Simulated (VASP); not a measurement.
A run of VASP 6.6.1:

Contents of INCAR:

```
ALGO = Normal
EDIFF = 1E-8
ENCUT = 500
GGA = PS
GGA_COMPAT = False
IBRION = 8
ISIF = 2
ISMEAR = -1
LASPH = True
LCHARG = False
LREAL = False
LWAVE = False
NBANDS = 11
NELM = 120
NSW = 1
PREC = Accurate
SIGMA = 0.15
```

Contents of KPOINTS:

```
k-points
0
Gamma
  20 20 20
```

File POSCAR:

```
Pt
1.0
    0.0000000000      1.9609000043      1.9609000043
    1.9609000043      0.0000000000      1.9609000043
    1.9609000043      1.9609000043      0.0000000000
Pt
1
Direct
    0.0000000000      0.0000000000      0.0000000000
```

Potentials or basis: VASP PAW PBE potentials, release 64 (Pt).

Command:

```bash
$ cat potpaw_PBE.64/Pt/POTCAR > POTCAR
$ mpirun -np 1 vasp_std > vasp.out
```

Hardware: 1 thread of Intel Xeon 8481C (shared host).

How long does it take, and how much memory?

Run time: 3.2 min on 1 thread of Intel Xeon 8481C (shared host), peak memory 0.31 GiB. Counts: scf iterations 25, k points 256.
